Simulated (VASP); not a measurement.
GdNi2, 6 atoms in the cell. It takes space group Fd-3m (No. 227, cubic). The conventional cell has a = 7.146 Å, b = 7.146 Å, c = 7.146 Å, α = 90.00°, β = 90.00°, γ = 90.00°. Gd (site symmetry -43m) has 12 Ni at 2.96 Å and 4 Gd at 3.09 Å within 3.9 Å. Ni (site symmetry -3m) has 6 Ni at 2.53 Å and 6 Gd at 2.96 Å within 3.3 Å. 

```yaml
Program: VASP 6.6.1
Task: single point
Functional: LDA
Potentials_or_basis: VASP PAW PBE potentials, release 64 (Gd, Ni)
Cutoff: 600 eV
k_mesh: 4 × 4 × 4
Occupations: gaussian, width 0.1 eV
Spin: collinear spin, ferrimagnetic start
Starting_moments: "[7.0, 7.0, -0.8, -0.8, -0.8, -0.8] μB"
Hubbard_terms: Gd f U = 6.0 eV
Dipole_correction: no
Further_INCAR_settings: ALGO = Normal; EDIFF = 1e-06; NBANDS = 51
```

Potentials or basis: VASP PAW PBE potentials, release 64 (Gd, Ni).

Run with:

```sh
$ cat potpaw_PBE.64/Gd/POTCAR potpaw_PBE.64/Ni/POTCAR > POTCAR
$ mpirun -np 1 vasp_std > vasp.out
```

Hardware: 1 thread of Intel(R) Xeon(R) Processor (Emerald Rapids), on a shared host.

Problem. How long does it take, and how much memory?

Solution. Wall time 4.2 min on 1 thread of Intel(R) Xeon(R) Processor (Emerald Rapids), with other jobs on the host, peak memory 0.27 GiB. Counts: scf iterations 25, k points 8.
